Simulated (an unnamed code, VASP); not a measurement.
# Cu19Ru in VASP and in the unnamed code

```
CELL_PARAMETERS angstrom
5.13209 0.00000 0.00000
-2.56604 4.44452 0.00000
0.00000 0.00000 20.38070
ATOMIC_POSITIONS crystal
Cu 0.00039 0.00020 0.29571
Cu 0.00000 0.50000 0.29567
Cu 0.49980 0.00020 0.29571
Cu 0.49980 0.49961 0.29571
Cu 0.33333 0.16667 0.39742
Cu 0.33424 0.66712 0.39722
Cu 0.83288 0.16576 0.39722
Cu 0.83288 0.66712 0.39722
Cu 0.66601 0.33301 0.49907
Cu 0.66667 0.83333 0.49962
Cu 0.16699 0.33301 0.49907
Cu 0.16699 0.83399 0.49907
Cu 0.99963 0.99981 0.60240
Cu 0.50019 0.50037 0.60240
Cu 0.50019 0.99981 0.60240
Cu 0.33624 0.66812 0.70555
Cu 0.33333 0.16667 0.70421
Cu 0.83188 0.66812 0.70555
Cu 0.83188 0.16376 0.70555
Ru 0.00000 0.50000 0.60320
```

Alike in both runs: functional PBE; k mesh 6 × 6 × 1; occupations methfessel-paxton of order 1, width 0.1 eV; no spin polarisation.

The unnamed code relaxed the structure, and its values are those at the end. VASP's run is a single point on that final structure, the one shown.

|  | VASP | unnamed code |
| --- | --- | --- |
| version | VASP 6.6.1 | unnamed code |
| potentials or method | VASP PAW PBE potentials, release 64 (Cu, Ru_pv) | scalar-relativistic, plane waves, PAW |
| plane-wave cutoff (eV) | 520 | 420 |
| valence electrons in the cell | 223 | 377 |

VASP gave:

| Item | Value |
| --- | --- |
| gap on the k mesh at the Fermi level (eV) | none |
| rms of the force components (eV/Å) | 0.009 |

Question: What did the unnamed code give for the same quantities?

Answer: gap on the k mesh at the Fermi level (eV): none; rms of the force components (eV/Å): 0.002.

A gap of «none» marks a metal or a gap that the smearing closes. The functional is the same, so the differences come from potentials, cutoffs and numerics. VASP's potentials hold 223 valence electrons a cell and the unnamed code's 377, so a difference there can come from the potentials and not from the codes. The unnamed code's warnings: structure snapped to symmetry, vacuum density over bound.

How long it took:

- unnamed code: 55 s of wall time on 4 threads of an Intel Xeon Platinum 8488C (Sapphire Rapids), started by `dft run input.yaml --threads 4 --pin off --max-ram 10240MiB --backend cpu --events-out ev --progress --plain --runs-dir out`.

Each time is that of a single run on a host shared with other jobs, which can slow it. The unnamed code's time covers its whole relaxation, of 3 steps. The unnamed code was a development build.
